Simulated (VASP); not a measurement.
# H4C16Cl3 in VASP: a series of runs

H4C16Cl3 is run at these levels: PBE; tasks: single point.

Everything below comes from runs of VASP 6.6.1. Logs are shortened: lines on timing, memory, paths and dates and some standing lists are left out, and cuts for length are marked.

### Step 1. The cell of the first run

The cell holds a slab with vacuum, 23 atoms: a = 5.049 Å, b = 5.049 Å, c = 18.486 Å, α = 90.00°, β = 90.00°, γ = 60.00°.

### Step 2. Single point, PBE

The input, INCAR:

```
PREC = Accurate
ENCUT = 520
EDIFF = 1E-6
ISMEAR = -1
SIGMA = 0.02
LREAL = False
LASPH = True
NELM = 120
ALGO = Normal
ISIF = 2
LWAVE = False
LCHARG = False
GGA = PE
NBANDS = 62
GGA_COMPAT = False
NELMDL = -8
```

The input, KPOINTS:

```
Automatic mesh
0
Gamma
  3 3 1
```

The input, POSCAR:

```
H4C16Cl3
1.0
    5.0487420000      0.0000000000      0.0000000000
    2.5243710000      4.3723390000      0.0000000000
    0.0000000000      0.0000000000     18.4864260000
H C Cl
4 16 3
Direct
    0.1666721879      0.1666613682      0.0540937442
    0.6666779319      0.1666613682      0.0540937442
    0.1666715721      0.6666683439      0.0540937442
    0.6666575092      0.6666683439      0.0540937442
    0.1666721879      0.1666613682      0.1135968629
    0.6666779319      0.1666613682      0.1135968629
    0.1666715721      0.6666683439      0.1135968629
    0.6666575092      0.6666683439      0.1135968629
   -0.1666613682      0.3333227364      0.1414713693
    0.3333443758      0.3333227364      0.1414713693
   -0.1666619840      0.8333297121      0.1414713693
    0.3333437600      0.8333297121      0.1414713693
   -0.1633434666      0.3203091069      0.2264580509
    0.3315803740      0.3241743149      0.2252950354
   -0.1688615769      0.8258051354      0.2252733979
    0.3245964186      0.8423866493      0.2267447477
   -0.0092835032     -0.0160554797      0.2569128289
    0.4964747351     -0.0204695930      0.2535211511
   -0.0094355974      0.4980400651      0.2517901513
    0.5097261590      0.5030259548      0.2495398516
    0.4911194477     -0.0024700738      0.3481960223
    0.0041914418      0.5024770495      0.3535080280
    0.5202686149      0.4849120802      0.3513118220
```

Potentials or basis: VASP PAW PBE potentials, release 64 (H, C, Cl).

Run with:

```bash
$ cat potpaw_PBE.64/H/POTCAR potpaw_PBE.64/C/POTCAR potpaw_PBE.64/Cl/POTCAR > POTCAR
$ mpirun -np 1 vasp_std > vasp.out
```

OUTCAR:

```text
PREC = Accurate
   ENCUT = 520
   EDIFF = 1E-6
   ISMEAR = -1
   LREAL = False
   LASPH = True
   NELM = 120
   ISIF = 2
   GGA = PE
   NELMDL = -8

 ion  position               nearest neighbor table
   1  0.167  0.167  0.054-   5 1.10
   2  0.667  0.167  0.054-   6 1.10
   3  0.167  0.667  0.054-   7 1.10
   4  0.667  0.667  0.054-   8 1.10
   5  0.167  0.167  0.114-   1 1.10  12 1.55   9 1.55  10 1.55
   6  0.667  0.167  0.114-   2 1.10   9 1.55  11 1.55  10 1.55
   7  0.167  0.667  0.114-   3 1.10  11 1.55  12 1.55  10 1.55
   8  0.667  0.667  0.114-   4 1.10  12 1.55  11 1.55   9 1.55
   9  0.833  0.333  0.141-   6 1.55   5 1.55   8 1.55  13 1.57
  10  0.333  0.333  0.141-   6 1.55   5 1.55   7 1.55  14 1.55
  11  0.833  0.833  0.141-   6 1.55   7 1.55   8 1.55  15 1.55
  12  0.333  0.833  0.141-   8 1.55   5 1.55   7 1.55  16 1.58
  13  0.837  0.320  0.226-  20 1.49  19 1.52   9 1.57  17 1.58
  14  0.332  0.324  0.225-  10 1.55  19 1.57  18 1.60  20 1.62
  15  0.831  0.826  0.225-  17 1.51  19 1.51  11 1.55  18 1.56
  16  0.325  0.842  0.227-  18 1.44  20 1.54  17 1.57  12 1.58
  17  0.991  0.984  0.257-  15 1.51  16 1.57  13 1.58
  18  0.496  0.980  0.254-  16 1.44  15 1.56  14 1.60  21 1.75
  19  0.991  0.498  0.252-  15 1.51  13 1.52  14 1.57  22 1.88
  20  0.510  0.503  0.250-  13 1.49  16 1.54  14 1.62  23 1.88
  21  0.491  0.998  0.348-  18 1.75  22 2.51  23 2.52  23 2.54  22 2.55
  22  0.004  0.502  0.354-  19 1.88  23 2.49  21 2.51  21 2.55  23 2.56
  23  0.520  0.485  0.351-  20 1.88  22 2.49  21 2.52  21 2.54  22 2.56

  LATTYP: Found a hexagonal cell.
 ALAT       =     5.0487421480
 C/A-ratio  =     3.6615904434

  Lattice vectors:

 A1 = (  -2.5243710000,  -4.3723390000,   0.0000000000)
 A2 = (   5.0487420000,   0.0000000000,   0.0000000000)
 A3 = (   0.0000000000,   0.0000000000,  18.4864260000)

Analysis of symmetry for initial positions (statically):
=====================================================================
 Subroutine PRICEL returns:
 Original cell was already a primitive cell.

 Routine SETGRP: Setting up the symmetry group for a
 hexagonal supercell.

 Subroutine GETGRP returns: Found  1 space group operations
 (whereof  1 operations were pure point group operations)
 out of a pool of 24 trial point group operations.

The static configuration has the point symmetry C_1 .

Analysis of symmetry for dynamics (positions and initial velocities):
=====================================================================
 Subroutine PRICEL returns:
 Original cell was already a primitive cell.

 Routine SETGRP: Setting up the symmetry group for a
 hexagonal supercell.

 Subroutine GETGRP returns: Found  1 space group operations
 (whereof  1 operations were pure point group operations)
 out of a pool of 24 trial point group operations.

The dynamic configuration has the point symmetry C_1 .

 Subroutine INISYM returns: Found  1 space group operations
 (whereof  1 operations are pure point group operations),
 and found     1 'primitive' translations

----------------------------------------------------------------------------------------

                                     Primitive cell

  volume of cell :     408.0844

  direct lattice vectors                    reciprocal lattice vectors
     5.048742000  0.000000000  0.000000000     0.198069143 -0.114355268  0.000000000
     2.524371000  4.372339000  0.000000000     0.000000000  0.228710537  0.000000000
     0.000000000  0.000000000 18.486426000     0.000000000  0.000000000  0.054093744

  length of vectors
     5.048742000  5.048742148 18.486426000     0.228710544  0.228710537  0.054093744

  position of ions in fractional coordinates (direct lattice)
     0.166672188  0.166661368  0.054093744
     0.666677932  0.166661368  0.054093744
     0.166671572  0.666668344  0.054093744
     0.666657509  0.666668344  0.054093744
     0.166672188  0.166661368  0.113596863
     0.666677932  0.166661368  0.113596863
[... 15 lines left out ...]
     0.004191442  0.502477050  0.353508028
     0.520268615  0.484912080  0.351311822

  ion indices of the primitive-cell ions
   primitive index   ion index
                 1           1
                 2           2
                 3           3
                 4           4
                 5           5
                 6           6
[... 15 lines left out ...]
                22          22
                23          23

----------------------------------------------------------------------------------------

 KPOINTS: Automatic mesh

Automatic generation of k-mesh.
 Grid dimensions read from file:
 generate k-points for:    3    3    1

 Generating k-lattice:

  Cartesian coordinates                     Fractional coordinates (reciprocal lattice)
     0.066023048 -0.038118423  0.000000000     0.333333333  0.000000000  0.000000000
     0.000000000  0.076236846  0.000000000     0.000000000  0.333333333  0.000000000
[... 56 lines left out ...]
   IMIX   =      4    mixing-type and parameters
     AMIX     =   0.40;   BMIX     =  1.00
     AMIX_MAG =   1.60;   BMIX_MAG =  1.00
  volume/ion in A,a.u.               =      17.74       119.73
  Fermi-wavevector in a.u.,A,eV,Ry     =   0.985420  1.862174 13.211981  0.971053
  Thomas-Fermi vector in A             =   2.116726
   LORBIT       =      0    0 simple, 1 ext, 2 COOP (PROOUT), +10 PAW based schemes
   GGA     = PE    functional components
   LHFCALC =     F    Hartree Fock is set to
   AEXX    =    0.0000 exact exchange contribution
   IVDW    =     0    specifies the selected vdW correction
   LEPSILON=     F    determine dielectric tensor
   LRPA    =     F    only Hartree local field effects (RPA)
 non-spin polarized calculation
  energy-cutoff  :      520.00
  volume of cell :      408.08
 maximum number of plane-waves:     11049
 NGX is ok and might be reduce to    40
   NGX = 19   NGY = 19   NGZ = 69

 number of electron      89.0000003 magnetization

 Free energy of the ion-electron system (eV)
  ---------------------------------------------------
  ext. energy  EPLUGINS =         0.00000000
  ---------------------------------------------------
  free energy    TOTEN  =      -157.90030180 eV

  energy without entropy =     -157.87946032  energy(sigma->0) =     -157.88988106

 E-fermi :   1.7209     XC(G=0):  -5.3095

 val. band max:        1.7169188952   @ k =   0.0000   0.3333   0.0000
 cond. band min:       1.8880535544   @ k =   0.0000   0.0000   0.0000
 fundamental gap:      0.1711346591
 Fermi energy:         1.7209484360

 k-point     1 :       0.0000    0.0000    0.0000
  band No.  band energies     occupation
      1     -20.2233      2.00000
      2     -18.5076      2.00000
      3     -16.2631      2.00000
      4     -16.0141      2.00000
      5     -15.5553      2.00000
      6     -14.6978      2.00000
[... 48 lines left out ...]
     55       6.1218      0.00000
     56       6.3814      0.00000

 k-point     2 :       0.3333    0.0000    0.0000
  band No.  band energies     occupation
      1     -19.5975      2.00000
      2     -18.0690      2.00000
      3     -17.4690      2.00000
      4     -16.2790      2.00000
      5     -16.0679      2.00000
      6     -15.6993      2.00000
[... 48 lines left out ...]
     55       6.7403      0.00000
     56       6.9670      0.00000

 k-point     3 :       0.3333    0.3333    0.0000
  band No.  band energies     occupation
      1     -19.6055      2.00000
      2     -18.0684      2.00000
      3     -17.4240      2.00000
      4     -16.3072      2.00000
      5     -16.0895      2.00000
      6     -15.6822      2.00000
[... 48 lines left out ...]
     55       6.7238      0.00000
     56       6.9849      0.00000

 k-point     4 :       0.0000    0.3333    0.0000
  band No.  band energies     occupation
      1     -19.5783      2.00000
      2     -17.9465      2.00000
      3     -17.6991      2.00000
      4     -16.3602      2.00000
      5     -15.9491      2.00000
      6     -15.6993      2.00000
[... 48 lines left out ...]
     55       6.7068      0.00000
     56       6.9785      0.00000

 k-point     5 :      -0.3333    0.3333    0.0000
  band No.  band energies     occupation
      1     -18.7066      2.00000
      2     -18.3272      2.00000
      3     -17.7896      2.00000
      4     -17.0036      2.00000
      5     -16.8113      2.00000
      6     -15.8681      2.00000
[... 48 lines left out ...]
     55       7.0818      0.00000
     56       7.1609      0.00000
 [bands above 56 left out]

------------------------ aborting loop because EDIFF is reached ----------------------------------------

  FORCE on cell =-STRESS in cart. coord.  units (eV):
  Direction    XX          YY          ZZ          XY          YZ          ZX
  --------------------------------------------------------------------------------------
  -------------------------------------------------------------------------------------
  Total       18.7654740     19.9239868     -4.7364113      0.3191016      2.7306033      2.2121141
  in kB       73.6750026     78.2234321    -18.5955927      1.2528225     10.7206034      8.6849665
  external PRESSURE =      44.4342806 kB  Pullay stress =       0.0000000 kB

 VOLUME and BASIS-vectors are now :
 -----------------------------------------------------------------------------
  energy-cutoff  :      520.00
  volume of cell :      408.08
      direct lattice vectors                 reciprocal lattice vectors
     5.048742000  0.000000000  0.000000000     0.198069143 -0.114355268  0.000000000
     2.524371000  4.372339000  0.000000000     0.000000000  0.228710537  0.000000000
     0.000000000  0.000000000 18.486426000     0.000000000  0.000000000  0.054093744

 POSITION                                       TOTAL-FORCE (eV/Angst)
 -----------------------------------------------------------------------------------
      1.26220      0.72870      1.00000        -0.006719      0.004618     -0.189737
      3.78660      0.72870      1.00000        -0.020640     -0.012019     -0.152884
      2.52440      2.91490      1.00000         0.003737     -0.023559     -0.143427
      5.04870      2.91490      1.00000        -0.044163     -0.035272     -0.292356
      1.26220      0.72870      2.10000        -0.101265     -0.055943      0.945708
      3.78660      0.72870      2.10000         0.072023     -0.039642      1.273167
[... 15 lines left out ...]
      1.28960      2.19700      6.53510         0.365492      0.470809     -0.686784
      3.85080      2.12020      6.49450        -0.604331     -0.173452     -0.516589
 -----------------------------------------------------------------------------------
    total drift:                                0.000091      0.000133      0.000542

  FREE ENERGIE OF THE ION-ELECTRON SYSTEM (eV)
  ---------------------------------------------------
  free  energy   TOTEN  =      -157.9003018009 eV

  energy  without entropy=     -157.8794603167  energy(sigma->0) =     -157.88988106
```

Wall time 13 min (1 thread of AMD EPYC 7R13, shared host); peak memory 0.53 GiB.

Results:

| Property | Result |
| --- | --- |
| Free energy | -157.9003 eV |
| Largest force | 3.909 eV/Å |
| Band gap on the k mesh | zero (an odd number of electrons rules out a gap without spin polarisation) |

Forces in eV/Å, atoms in the order of the input:
```
H   -0.007  0.005 -0.190
H   -0.021 -0.012 -0.153
H    0.004 -0.024 -0.143
H   -0.044 -0.035 -0.292
C   -0.101 -0.056  0.946
C    0.072 -0.040  1.273
C    0.026  0.099  1.417
C   -0.008  0.001  0.874
C    0.062 -0.136 -0.946
C   -0.303 -0.357 -0.868
C   -0.542 -0.384 -1.057
C    0.149  0.214 -0.827
C   -0.122 -0.440  0.693
C    0.859  1.040  1.110
C    0.322  0.321  1.094
C   -2.800 -2.595  0.006
C    1.819  1.624 -1.923
C    2.222  3.114 -0.801
C    1.338 -1.267 -0.135
C   -2.650 -1.114  0.829
Cl  -0.036 -0.257  0.297
Cl   0.365  0.471 -0.687
Cl  -0.604 -0.173 -0.517
```

Caveat: the k points lie up to 0.48 Å⁻¹ apart, too coarse for converged energies and pressures of a metal; an odd number of electrons without spin polarisation forces a metal; a magnetic or distorted state may lie lower.

### Step 3. Single point, PBE

The input, INCAR:

```
  PREC = Accurate
  ENCUT = 520
  EDIFF = 1E-6
  ISMEAR = -1
  SIGMA = 0.02
  LREAL = F
  LASPH = T
  NELM = 120
  ALGO = Normal
  ISIF = 2
  LWAVE = F
  LCHARG = F
  GGA = PE
  NBANDS = 62
  GGA_COMPAT = F
  NELMDL = -8
```

The input, KPOINTS:

```
regular mesh
0
Gamma
  3 3 1
```

The input, POSCAR:

```
H4C16Cl3
1.0
    5.0487420000      0.0000000000      0.0000000000
    2.5243710000      4.3723390000      0.0000000000
    0.0000000000      0.0000000000     18.4864260000
H C Cl
4 16 3
Direct
    0.1666721879      0.1666613682      0.0540937442
    0.6666779319      0.1666613682      0.0540937442
    0.1666715721      0.6666683439      0.0540937442
    0.6666575092      0.6666683439      0.0540937442
    0.1666721879      0.1666613682      0.1135968629
    0.6666779319      0.1666613682      0.1135968629
    0.1666715721      0.6666683439      0.1135968629
    0.6666575092      0.6666683439      0.1135968629
   -0.1666613682      0.3333227364      0.1414713693
    0.3333443758      0.3333227364      0.1414713693
   -0.1666619840      0.8333297121      0.1414713693
    0.3333437600      0.8333297121      0.1414713693
   -0.1710842028      0.3245402518      0.2301310161
    0.3304901258      0.3491723766      0.2291951944
   -0.1660038697      0.8335584226      0.2324245909
    0.3097437549      0.8396878650      0.2255600947
   -0.0190363223      0.0091941636      0.2587195600
    0.4842641264      0.0238773800      0.2535698355
   -0.0010949223      0.5009675599      0.2496913140
    0.4873417061      0.5101617235      0.2525691012
    0.4965478621     -0.0060379582      0.3487910535
    0.0049323156      0.5158108738      0.3567211964
    0.5277595882      0.4742084271      0.3498404721
```

Potentials or basis: VASP PAW PBE potentials, release 64 (H, C, Cl).

Run with:

```bash
$ cat potpaw_PBE.64/H/POTCAR potpaw_PBE.64/C/POTCAR potpaw_PBE.64/Cl/POTCAR > POTCAR
$ mpirun -np 1 vasp_std > vasp.out
```

It took 12 min on 1 thread of AMD EPYC 7R13, shared host; peak memory 0.53 GiB.

It converged, with:

| Item | Value |
| --- | --- |
| Free energy | -157.6391 eV |
| Largest force | 3.863 eV/Å |
| Band gap on the k mesh | zero (an odd number of electrons rules out a gap without spin polarisation) |

Forces in eV/Å, atoms in the order of the input:
```
H    0.060  0.053 -0.177
H   -0.056  0.003 -0.210
H   -0.036 -0.039 -0.221
H   -0.042  0.015 -0.315
C   -0.141 -0.002  1.637
C    0.120 -0.113  1.645
C   -0.132  0.107  1.170
C    0.101 -0.024  1.538
C   -0.237  0.076 -0.504
C    0.248  0.379 -0.695
C   -0.239 -0.155 -0.299
C   -0.462  0.054 -0.817
C    0.833  1.173 -1.555
C   -1.988 -1.587 -1.970
C   -0.766  2.103 -2.298
C    1.657  1.756  1.777
C    1.482 -1.688 -1.834
C   -0.483 -3.830 -0.127
C   -1.352  0.600  1.939
C    2.111  0.520  0.568
Cl  -1.046  0.451  0.465
Cl   0.488 -0.300 -0.092
Cl  -0.118  0.450  0.374
```

Levels at points of the mesh, in eV from the Fermi level:
| k point | band 41 | band 42 | band 43 | band 44 | band 45 | band 46 | band 47 | band 48 | band 49 | band 50 |
| --- | --- | --- | --- | --- | --- | --- | --- | --- | --- | --- |
| (0.00, 0.00, 0.00) | -2.03 | -1.17 | -0.47 | 0.10 | 0.18 | 0.67 | 1.78 | 2.30 | 2.81 | 3.03 |

Caveat: the k points lie up to 0.48 Å⁻¹ apart, too coarse for converged energies and pressures of a metal; an odd number of electrons without spin polarisation forces a metal; a magnetic or distorted state may lie lower.

### Step 4. Single point, PBE

The input, INCAR:

```
ALGO = Normal
EDIFF = 1E-6
ENCUT = 520
GGA = PE
GGA_COMPAT = F
ISIF = 2
ISMEAR = -1
LASPH = T
LCHARG = F
LREAL = F
LWAVE = F
NBANDS = 62
NELM = 120
NELMDL = -8
PREC = Accurate
SIGMA = 0.02
```

The input, KPOINTS:

```
k-points
0
Gamma
  3 3 1
```

The input, POSCAR:

```
H4C16Cl3
1.0
    5.0487420000      0.0000000000      0.0000000000
    2.5243710000      4.3723390000      0.0000000000
    0.0000000000      0.0000000000     18.4864260000
H C Cl
4 16 3
Direct
    0.1666721879      0.1666613682      0.0540937442
    0.6666779319      0.1666613682      0.0540937442
    0.1666715721      0.6666683439      0.0540937442
    0.6666575092      0.6666683439      0.0540937442
    0.1666721879      0.1666613682      0.1135968629
    0.6666779319      0.1666613682      0.1135968629
    0.1666715721      0.6666683439      0.1135968629
    0.6666575092      0.6666683439      0.1135968629
   -0.1666613682      0.3333227364      0.1414713693
    0.3333443758      0.3333227364      0.1414713693
   -0.1666619840      0.8333297121      0.1414713693
    0.3333437600      0.8333297121      0.1414713693
   -0.1701910019      0.3379655603      0.2205996984
    0.3346251392      0.3390404998      0.2218871295
   -0.1774018058      0.8557204736      0.2256520541
    0.3102410098      0.8381783755      0.2267826134
   -0.0005694347      0.0359990385      0.2478358986
    0.4816575175      0.0107493952      0.2526826981
   -0.0232952636      0.5108249841      0.2431189241
    0.4815056590      0.5159709711      0.2475167455
    0.4799620856     -0.0045970818      0.3492833066
    0.0073736809      0.5308142850      0.3722569198
    0.5545362535      0.4371344491      0.3542761592
```

Run with:

```bash
$ cat potpaw_PBE.64/H/POTCAR potpaw_PBE.64/C/POTCAR potpaw_PBE.64/Cl/POTCAR > POTCAR
$ mpirun -np 1 vasp_std > vasp.out
```

Run time: 9.9 min. Hardware: 1 thread of AMD EPYC 7R13, shared host; peak memory 0.52 GiB.

Results (log left out):

| Item | Value |
| --- | --- |
| Free energy | -156.8409 eV |
| Largest force | 6.635 eV/Å |
| Band gap on the k mesh | zero (an odd number of electrons rules out a gap without spin polarisation) |

Forces on the atoms (eV/Å):
```
H    0.016 -0.004 -0.108
H    0.000  0.021 -0.179
H   -0.044 -0.001 -0.142
H    0.009  0.074 -0.221
C   -0.008 -0.126  1.030
C    0.064 -0.051  0.439
C    0.033  0.131  0.985
C   -0.083  0.067  0.696
C   -0.317  0.558 -3.722
C    0.305 -0.199 -2.517
C   -0.257  0.537 -1.269
C   -0.055 -0.301 -1.404
C   -0.470  2.531  2.306
C   -3.421  0.624  2.914
C    0.156 -1.346  1.570
C    3.250  2.098 -0.588
C   -5.044 -4.176  1.065
C    1.600 -0.802 -0.491
C    3.518  1.969  0.466
C    1.055 -2.493  1.422
Cl  -1.520 -0.667 -1.047
Cl   0.331  0.386  0.067
Cl   0.883  1.171 -1.272
```

Levels at points of the mesh, in eV from the Fermi level:
```
           k point  band 42  band 43  band 44  band 45  band 46  band 47
(0.00, 0.00, 0.00)    -1.49    -0.35    -0.01     0.03     0.27     0.91
```

Caveat: the k points lie up to 0.48 Å⁻¹ apart, too coarse for converged energies and pressures of a metal; the atoms stand as in a frame of molecular dynamics; an odd number of electrons without spin polarisation forces a metal; a magnetic or distorted state may lie lower.

### Step 5. The runs side by side

```csv
cell,gap on the mesh (eV),largest force (eV/Å)
"as given, atomic positions A",none,3.91
"as given, atomic positions B",none,3.86
"as given, atomic positions C",none,6.63
```

Alike in all rows: task single point; level PBE; potentials or basis VASP PAW PBE potentials, release 64 (H, C, Cl); no spin polarisation; k mesh 3 × 3 × 1; cutoff (eV) 520; smearing fermi-dirac 0.02 eV.

Caveats: all runs use coarse meshes; an odd number of electrons without spin polarisation forces a metal; a magnetic or distorted state may lie lower; the atoms stand as in a frame of molecular dynamics (at least some runs).

Total energies depend on the potentials used, so only differences within one code and one set of settings carry meaning.
